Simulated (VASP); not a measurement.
# Nb2N in VASP: a series of runs

Nb2N is run at these levels: PBE+D3(BJ); tasks: single point.

Everything below comes from runs of VASP 6.6.1. Logs are shortened: lines on timing, memory, paths and dates and some standing lists are left out, and cuts for length are marked.

### Step 1. The cell of the first run

The cell holds a slab with vacuum, 3 atoms: a = 3.053 Å, b = 3.053 Å, c = 30.000 Å, α = 90.00°, β = 90.00°, γ = 120.00°.

### Step 2. Single point, PBE+D3(BJ)

File INCAR:

```
SYSTEM = Nb2N
PREC     = Accurate       ! precision mode
ENCUT    = 520            ! plane-wave cutoff, eV
EDIFF    = 1E-6           ! SCF threshold, eV
ISMEAR   = 0              ! smearing method
SIGMA    = 0.1            ! smearing width, eV
LREAL    = .FALSE.        ! projectors in reciprocal space
LASPH    = .TRUE.         ! aspherical terms in the spheres
NELM     = 120            ! most SCF steps
ALGO     = Normal         ! electronic algorithm
ISIF     = 2              ! what is computed and relaxed
LWAVE    = .FALSE.        ! write WAVECAR
LCHARG   = .TRUE.         ! write CHGCAR
LDIPOL   = .TRUE.       
IDIPOL   = 3            
DIPOL    = 0.5 0.5 0.500
GGA      = PE             ! functional
IVDW     = 12             ! dispersion correction
LELF     = .TRUE.         ! ELF
LVHAR    = .TRUE.       
LVACPOTAV= .TRUE.       
NBANDS   = 22             ! bands
GGA_COMPAT= .FALSE.      
NELMDL   = -8
```

File KPOINTS:

```
regular mesh
0
G
  15 15 1
  0 0 0
```

File POSCAR:

```
Nb2N
1.0
    3.0530000000      0.0000000000      0.0000000000
   -1.5265000000      2.6439755578      0.0000000000
    0.0000000000      0.0000000000     30.0000000000
Nb N
2 1
Direct
    0.3333333333      0.6666666667      0.5348000000
    0.6666666667      0.3333333333      0.4652000000
    0.0000000000      0.0000000000      0.5000000000
```

Potentials or basis: VASP PAW PBE potentials, release 64 (Nb_sv, N).

Command:

```bash
> cat potpaw_PBE.64/Nb_sv/POTCAR potpaw_PBE.64/N/POTCAR > POTCAR
> mpirun -np 1 vasp_std > vasp.out
```

OUTCAR:

```text
SYSTEM = Nb2N
   PREC = Accurate
   ENCUT = 520
   EDIFF = 1E-6
   ISMEAR = 0
   LREAL = .FALSE.
   LASPH = .TRUE.
   NELM = 120
   ISIF = 2
   GGA = PE
   IVDW = 12
   NELMDL = -8
 IVDW          = 12

 ion  position               nearest neighbor table
   1  0.333  0.667  0.535-   3 2.05   3 2.05   3 2.05   2 2.73   2 2.73   2 2.73
   2  0.667  0.333  0.465-   3 2.05   3 2.05   3 2.05   1 2.73   1 2.73   1 2.73
   3  0.000  0.000  0.500-   1 2.05   2 2.05   2 2.05   1 2.05   2 2.05   1 2.05

  LATTYP: Found a hexagonal cell.
 ALAT       =     3.0530000000
 C/A-ratio  =     9.8264002620

  Lattice vectors:

 A1 = (   3.0530000000,   0.0000000000,   0.0000000000)
 A2 = (  -1.5265000000,   2.6439755578,   0.0000000000)
 A3 = (   0.0000000000,   0.0000000000,  30.0000000000)

Analysis of symmetry for initial positions (statically):
=====================================================================
 Subroutine PRICEL returns:
 Original cell was already a primitive cell.

 Routine SETGRP: Setting up the symmetry group for a
 hexagonal supercell.

 Subroutine GETGRP returns: Found 12 space group operations
 (whereof 12 operations were pure point group operations)
 out of a pool of 24 trial point group operations.

The static configuration has the point symmetry D_3d.

Analysis of symmetry for dynamics (positions and initial velocities):
=====================================================================
 Subroutine PRICEL returns:
 Original cell was already a primitive cell.

 Routine SETGRP: Setting up the symmetry group for a
 hexagonal supercell.

 Subroutine GETGRP returns: Found 12 space group operations
 (whereof 12 operations were pure point group operations)
 out of a pool of 24 trial point group operations.

The dynamic configuration has the point symmetry D_3d.

 Subroutine INISYM returns: Found 12 space group operations
 (whereof 12 operations are pure point group operations),
 and found     1 'primitive' translations

----------------------------------------------------------------------------------------

                                     Primitive cell

  volume of cell :     242.1617

[... 86 lines left out ...]
   LSORBIT =      F    spin-orbit coupling
   LASPH  =      T    aspherical Exc in radial PAW
   ENCUT  =  520.0 eV  38.22 Ry    6.18 a.u.   5.68  5.68 55.78*2*pi/ulx,y,z
   NELM   =    120;   NELMIN=  2; NELMDL= -8     # of ELM steps
   EDIFF  = 0.1E-05   stopping-criterion for ELM
   LREAL  =      F    real-space projection
   EDIFFG = 0.1E-04   stopping-criterion for IOM
   NSW    =      0    number of steps for IOM
   IBRION =     -1    ionic relax: 0-MD 1-quasi-New 2-CG
   NFREE  =      0    steps in history (QN), initial steepest desc. (CG)
   ISIF   =      2    stress and relaxation
   ISYM   =      2    0-nonsym 1-usesym 2-fastsym
   POTIM  = 0.5000    time-step for ionic-motion
   TEBEG  =    0.0;   TEEND  =   0.0 temperature during run
   PSTRESS=    0.0 pullay stress
   NELECT =      31.0000    total number of electrons
   NUPDOWN=      -1.0000    fix difference up-down
   EMIN   =  10.00;   EMAX   =-10.00  energy-range for DOS
   EFERMI =   0.00;   METHOD = LEGACY
   ISMEAR =     0;   SIGMA  =   0.10  broadening in eV -4-tet -1-fermi 0-gaus
   EFERMI_NEDOS =   21; number of points for ismear=-14 and -15
   IALGO  =     38    algorithm
   IMIX   =      4    mixing-type and parameters
     AMIX     =   0.40;   BMIX     =  1.00
     AMIX_MAG =   1.60;   BMIX_MAG =  1.00
  volume/ion in A,a.u.               =      80.72       544.73
  Fermi-wavevector in a.u.,A,eV,Ry     =   0.825075  1.559166  9.262155  0.680749
  Thomas-Fermi vector in A             =   1.936871
   LORBIT       =      0    0 simple, 1 ext, 2 COOP (PROOUT), +10 PAW based schemes
   GGA     = PE    functional components
   LHFCALC =     F    Hartree Fock is set to
   AEXX    =    0.0000 exact exchange contribution
   IVDW    =    12    specifies the selected vdW correction
   LEPSILON=     F    determine dielectric tensor
   LRPA    =     F    only Hartree local field effects (RPA)
 non-spin polarized calculation
 Gauss-broadening in eV      SIGMA  =   0.10
  energy-cutoff  :      520.00
  volume of cell :      242.16
 maximum number of plane-waves:      6556
 NGX is ok and might be reduce to    24
   NGX = 11   NGY = 11   NGZ =111

 number of electron      30.9999997 magnetization

 dipolmoment           0.000000      0.000000      0.000000 electrons x Angstroem

 Free energy of the ion-electron system (eV)
  ---------------------------------------------------
  ext. energy  EPLUGINS =         0.00000000
  ---------------------------------------------------
  free energy    TOTEN  =       -28.07079779 eV

  energy without entropy =      -28.06235698  energy(sigma->0) =      -28.06657739

 E-fermi :  -1.7818     XC(G=0):  -2.7189

 val. band max:       -1.8190492579   @ k =   0.1333   0.0667   0.0000
 cond. band min:      -1.7771401278   @ k =   0.2000  -0.0000   0.0000
 fundamental gap:      0.0419091301
 Fermi energy:        -1.7818452555

 k-point     1 :       0.0000    0.0000    0.0000
  band No.  band energies     occupation
      1     -57.2437      2.00000
      2     -56.9374      2.00000
      3     -34.1388      2.00000
      4     -32.9195      2.00000
      5     -32.9195      2.00000
      6     -32.7594      2.00000
[... 589 lines left out ...]
     21       3.5321      0.00000
     22       3.7063      0.00000

 [... further k-points ...]

------------------------ aborting loop because EDIFF is reached ----------------------------------------

 Edisp (eV)   -1.01674

 E8    (eV) :    -0.4880

  FORCE on cell =-STRESS in cart. coord.  units (eV):
  Direction    XX          YY          ZZ          XY          YZ          ZX
  --------------------------------------------------------------------------------------
  -------------------------------------------------------------------------------------
  Total       7.14681     7.14681     6.91491     0.00000     0.00000     0.00000
  in kB      47.28432    47.28432    45.75005     0.00000     0.00000     0.00000
  external pressure =       46.77 kB  Pullay stress =        0.00 kB

 VOLUME and BASIS-vectors are now :
 -----------------------------------------------------------------------------
  energy-cutoff  :      520.00
  volume of cell :      242.16
      direct lattice vectors                 reciprocal lattice vectors
     3.053000000  0.000000000  0.000000000     0.327546675  0.189109161  0.000000000
    -1.526500000  2.643975558  0.000000000     0.000000000  0.378218322  0.000000000
     0.000000000  0.000000000 30.000000000     0.000000000  0.000000000  0.033333333

 POSITION                                       TOTAL-FORCE (eV/Angst)
 -----------------------------------------------------------------------------------
     -0.00000      1.76265     16.04400        -0.000000      0.000000      3.333213
      1.52650      0.88133     13.95600        -0.000000     -0.000000     -3.333213
      0.00000      0.00000     15.00000         0.000000      0.000000      0.000000
 -----------------------------------------------------------------------------------
    total drift:                               -0.000000     -0.000000     -0.000000

  FREE ENERGIE OF THE ION-ELECTRON SYSTEM (eV)
  ---------------------------------------------------
  free  energy   TOTEN  =       -29.0875404480 eV

  energy  without entropy=      -29.0790996355  energy(sigma->0) =      -29.08332004

 vacuum level on the upper side and lower side of the slab         2.862         2.862
```

stdout:

```text
POSCAR found type information on POSCAR NbN
 POSCAR found :  2 types and       3 ions
 scaLAPACK will be used
 LDA part: xc-table for (Slater+PW92), standard interpolation
 POSCAR, INCAR and KPOINTS ok, starting setup
 FFT: planning ... GRIDC
 FFT: planning ... GRID_SOFT
 FFT: planning ... GRID
 WAVECAR not read
 entering main loop
 -----------------------------------------------------------------------------
|                                                                             |
|           W    W    AA    RRRRR   N    N  II  N    N   GGGG   !!!           |
|           W    W   A  A   R    R  NN   N  II  NN   N  G    G  !!!           |
|           W    W  A    A  R    R  N N  N  II  N N  N  G       !!!           |
|           W WW W  AAAAAA  RRRRR   N  N N  II  N  N N  G  GGG   !            |
|           WW  WW  A    A  R   R   N   NN  II  N   NN  G    G                |
|           W    W  A    A  R    R  N    N  II  N    N   GGGG   !!!           |
|                                                                             |
|     Did not find any points to average over, which means that no vacuum     |
|     field-free region was found. Please increase the size of  your cell     |
|     in the dimension of the dipole correction to obtain accurate            |
|     workfunction values.                                                    |
|                                                                             |
 -----------------------------------------------------------------------------
```

Run time: 7.6 min. Hardware: 1 thread of Intel Xeon 8259CL, shared host; peak memory 0.42 GiB.

What came out:

```
Free energy                : -29.0875 eV
Largest force              : 3.333 eV/Å
Band gap on the k mesh     : zero (an odd number of electrons rules out a gap without spin polarisation)
Dispersion energy per atom : -0.339 eV
```

Forces on the atoms (eV/Å):
```
Nb   0.000  0.000  3.333
Nb   0.000  0.000 -3.333
N    0.000  0.000  0.000
```

### Step 3. Single point, PBE+D3(BJ)

INCAR, as its differences from that of step 2:

```diff
@@ -12,3 +12,3 @@
 LWAVE    = .FALSE.        ! write WAVECAR
-LCHARG   = .TRUE.         ! write CHGCAR
+LCHARG   = .FALSE.        ! write CHGCAR
 LDIPOL   = .TRUE.       
@@ -18,5 +18,2 @@
 IVDW     = 12             ! dispersion correction
-LELF     = .TRUE.         ! ELF
-LVHAR    = .TRUE.       
-LVACPOTAV= .TRUE.       
 NBANDS   = 22             ! bands
```

File KPOINTS:

```
Automatic mesh
0
G
  15 15 1
  0 0 0
```

File POSCAR:

```
Nb2N
1.0
    3.0530000000      0.0000000000      0.0000000000
   -1.5265000000      2.6439755578      0.0000000000
    0.0000000000      0.0000000000     30.0000000000
Nb N
2 1
Direct
    0.3333333333      0.6666666667      0.5367666667
    0.6666666667      0.3333333333      0.4632333333
    0.0000000000      0.0000000000      0.5000000000
```

Potentials or basis: VASP PAW PBE potentials, release 64 (Nb_sv, N).

Command:

```bash
> cat potpaw_PBE.64/Nb_sv/POTCAR potpaw_PBE.64/N/POTCAR > POTCAR
> mpirun -np 1 vasp_std > vasp.out
```

Run time: 7.5 min. Hardware: 1 thread of Intel Xeon 8259CL, shared host; peak memory 0.42 GiB.

It converged, with:

```
Free energy                : -29.3698 eV
Largest force              : 1.473 eV/Å
Band gap on the k mesh     : zero (an odd number of electrons rules out a gap without spin polarisation)
Dispersion energy per atom : -0.336 eV
```

Forces in eV/Å, atoms in the order of the input:
```
Nb   0.000  0.000  1.473
Nb   0.000  0.000 -1.473
N    0.000  0.000  0.000
```

Levels at points of the mesh, in eV from the Fermi level:
| k point | band 12 | band 13 | band 14 | band 15 | band 16 | band 17 | band 18 | band 19 |
| --- | --- | --- | --- | --- | --- | --- | --- | --- |
| (0.00, 0.00, 0.00) | -6.88 | -1.61 | -1.00 | -1.00 | -0.70 | -0.69 | 1.12 | 1.12 |

(Part 1 of 2 ends here.)
